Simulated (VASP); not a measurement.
Crystal: BeSe.

```
CELL_PARAMETERS angstrom
0.00000 2.53500 2.53500
2.53500 0.00000 2.53500
2.53500 2.53500 0.00000
ATOMIC_POSITIONS crystal
Be 0.00000 0.00000 0.00000
Se 0.25000 0.25000 0.25000
```

* Program: VASP 6.6.1
* Task: relaxation of volume and atoms at fixed shape
* Functional: PBE
* Potentials or basis: VASP PAW PBE potentials, release 64 (Be, Se)
* Cutoff: 600 eV
* k mesh: 8 × 8 × 8
* Occupations: fermi-dirac, width 0.01 eV
* Spin: no spin polarisation

At the start: pressure 5.6 GPa; volume 16.29 Å³/atom.

**Question.** How do energy, volume and symmetry change on relaxing?

**Answer.** Over 3 steps the energy falls by 18.2 meV/atom and the volume is 17.39 Å³/atom (+6.8 %); space group F-43m (No. 216, to 0.1 Å) before and after.

The path:
```
step  energy change (eV)  largest force (eV/Å)  pressure (GPa)  volume (Å³)
   1              0.0000                0.0000            5.59        32.58
   2             -0.0345                0.0000           -1.14        35.34
   3             -0.0365                0.0000            0.02        34.78
```

Final structure:
```
CELL_PARAMETERS angstrom
0.00000 2.59081 2.59081
2.59081 0.00000 2.59081
2.59081 2.59081 0.00000
ATOMIC_POSITIONS crystal
Be 0.00000 0.00000 0.00000
Se 0.25000 0.25000 0.25000
```

Timing: the PBE cell relaxation behind this (2 atoms in its input) took 20 s of wall time on one MPI rank of AMD EPYC 7R13 (Zen 3). Launch command: `mpirun -np 1 vasp_std > vasp.out`. The host was shared with other jobs, which can slow a run.
